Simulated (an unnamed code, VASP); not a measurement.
**One calculation of Ir, two programs**

File INCAR:

```
SYSTEM = Ir
ALGO     = Normal         ! electronic algorithm
EDIFF    = 1E-6           ! SCF threshold, eV
ENCUT    = 560            ! plane-wave cutoff, eV
GGA      = CA             ! functional
GGA_COMPAT= .False.      
ISIF     = 2              ! what is computed and relaxed
ISMEAR   = -1             ! smearing method
ISPIN    = 2              ! spin polarisation
LASPH    = .True.         ! aspherical terms in the spheres
LCHARG   = .False.        ! write CHGCAR
LMAXMIX  = 4              ! l up to which the mixer works
LORBIT   = 11             ! projections on sites
LREAL    = .False.        ! projectors in reciprocal space
LWAVE    = .False.        ! write WAVECAR
MAGMOM   = 1              ! initial moments
NBANDS   = 18             ! bands
NELM     = 200            ! most SCF steps
PREC     = Accurate       ! precision mode
SIGMA    = 0.05           ! smearing width, eV
```

The input KPOINTS:

```
k-points
0
Gamma
  23 23 23
  0 0 0
```

POSCAR

```
Ir
1.0
    0.0000000000      1.8263238742      1.8263238742
    1.8263238742      0.0000000000      1.8263238742
    1.8263238742      1.8263238742      0.0000000000
Ir
1
Direct
    0.0000000000      0.0000000000      0.0000000000
```

Input for the unnamed code:

```yaml
crystal:
  lattice:
    - [0.0, 1.8263238742, 1.8263238742]
    - [1.8263238742, 0.0, 1.8263238742]
    - [1.8263238742, 1.8263238742, 0.0]
  atoms:
    - { symbol: Ir, position: [0.0, 0.0, 0.0], spin: 1.0 }
hamiltonian:
  xc: lda
  pseudopotentials:
    kind: paw
    paw:
      Ir: "pseudopotentials/Ir.paw"
basis:
  ecutwfc: 420
  fft_grid_basis: typed
kpoints:
  mp_grid: { grid: [23, 23, 23], shift: [0, 0, 0] }
magnetization:
  spin_polarized: true
scf:
  occupations: { method: fermi_dirac, width: 0.05 }
output:
  stress: true
```

Alike in both runs: task single point; functional LDA; k mesh 23 × 23 × 23; occupations fermi-dirac, width 0.05 eV; collinear spin.

|  | VASP | unnamed code |
| --- | --- | --- |
| version | VASP 6.6.1 | unnamed code |
| potentials or method | VASP PAW LDA potentials, release 64 (Ir_sv_GW) | plane waves (420 eV) with PAW, scalar-relativistic |
| plane-wave cutoff (eV) | 560 | 420 |
| valence electrons in the cell | 17 | 17 |

```csv
,VASP,unnamed code,unnamed code less VASP
net moment per atom (μB),0.00,0.00,0.000
```

The unnamed code warns that its potentials were made for another functional, while VASP's fit it. LDA's correlation is that of Perdew and Zunger in VASP and of Perdew and Wang (1992) in the unnamed code. The unnamed code's warnings: seeded moment not kept.

Neither program's run includes spin-orbit coupling.
